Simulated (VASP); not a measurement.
The system is SbPb.

```xyz
4
Lattice="4.4700 0.0000 0.0000 -2.2350 3.8711 0.0000 0.0000 0.0000 7.1520" Properties=species:S:1:pos:R:3 pbc="T T T"
Sb    0.0000    0.0000    0.0000
Sb    0.0000    0.0000    3.5760
Pb    0.0000    2.5808    1.7880
Pb    2.2350    1.2904    5.3640
```

```yaml
Program: VASP 6.6.1
Task: relaxation of cell and atoms
Functional: PBEsol
Potentials_or_basis: VASP PAW PBE potentials, release 64 (Sb, Pb_d)
Cutoff: 500 eV
k_mesh: 5 × 5 × 3
Occupations: gaussian, width 0.05 eV
Spin: no spin polarisation
```

At the start: pressure 1.6 GPa; volume 30.94 Å³/atom.

**Question.** How do energy, volume and symmetry change on relaxing?

**Answer.** Over 5 steps the energy falls by 4.7 meV/atom and the volume is 31.94 Å³/atom (+3.2 %); space group P6_3/mmc (No. 194, to 0.1 Å) before and after.

The path:
```csv
step,energy change (eV),largest force (eV/Å),pressure (GPa),volume (Å³)
1,0.0000,0.0000,1.55,123.76
2,-0.0142,0.0000,-0.62,129.21
3,-0.0176,0.0000,0.00,127.49
4,-0.0180,0.0000,0.01,127.55
5,-0.0188,0.0000,0.01,127.74
```

Final structure:
```xyz
4
Lattice="4.5344 0.0000 0.0000 -2.2672 3.9269 0.0000 0.0000 0.0000 7.1742" Properties=species:S:1:pos:R:3 pbc="T T T"
Sb    0.0000    0.0000    0.0000
Sb   -2.2672    3.9269    3.5871
Pb    0.0000    2.6179    1.7935
Pb    2.2672    1.3090    5.3806
```

Caveat: the PAW data sets were made with another functional, which shifts forces and pressure a little.

The PBEsol cell relaxation behind this (4 atoms in its input) took 2.1 min of wall time on one MPI rank of Intel Xeon 8481C. Launch command: `mpirun -np 1 vasp_std > vasp.out`. The host was shared with other jobs, which can slow a run.
